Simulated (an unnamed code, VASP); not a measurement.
**One calculation of In3Sb, two programs**

```
In Sb
1.0
     4.83696    0.00000    0.00000
     0.00000    4.83696    0.00000
     0.00000    0.00000    4.83696
In Sb
3 1
Direct
  0.50000 0.50000 0.00000
  0.50000 0.00000 0.50000
  0.00000 0.50000 0.50000
  0.00000 0.00000 0.00000
```

Alike in both runs: task single point; functional PBEsol; k mesh 10 × 10 × 10; occupations methfessel-paxton of order 1, width 0.1 eV; no spin polarisation.

|  | VASP | unnamed code |
| --- | --- | --- |
| version | VASP 6.6.1 | unnamed code |
| potentials or method | VASP PAW PBE potentials, release 64 (In_d, Sb) | scalar-relativistic, plane waves, PAW |
| plane-wave cutoff (eV) | 520 | 420 |
| valence electrons in the cell | 44 | 54 |

|  | VASP | unnamed code | unnamed code less VASP |
| --- | --- | --- | --- |
| gap on the k mesh at the Fermi level (eV) | none | none | - |
| pressure (GPa) | -2.7 | -2.7 | +0.02 |

VASP's potentials were made for PBE, not for PBEsol. A gap of «none» marks a metal or a gap that the smearing closes. VASP's potentials hold 44 valence electrons a cell and the unnamed code's 54, so a difference there can come from the potentials and not from the codes.

Neither program's run includes spin-orbit coupling.

How long it took:

- unnamed code: 12 s of wall time on 1 thread of an Intel Xeon at 2.7 GHz, started by `dft run input.yaml --threads 1 --pin off --max-ram 2560MiB --backend cpu --events-out ev --progress --plain --runs-dir out`.

Each run was timed once on a shared host, so it is rough. A time includes anything else that the run computed. The unnamed code was a development build. These times show the scale of the cost.
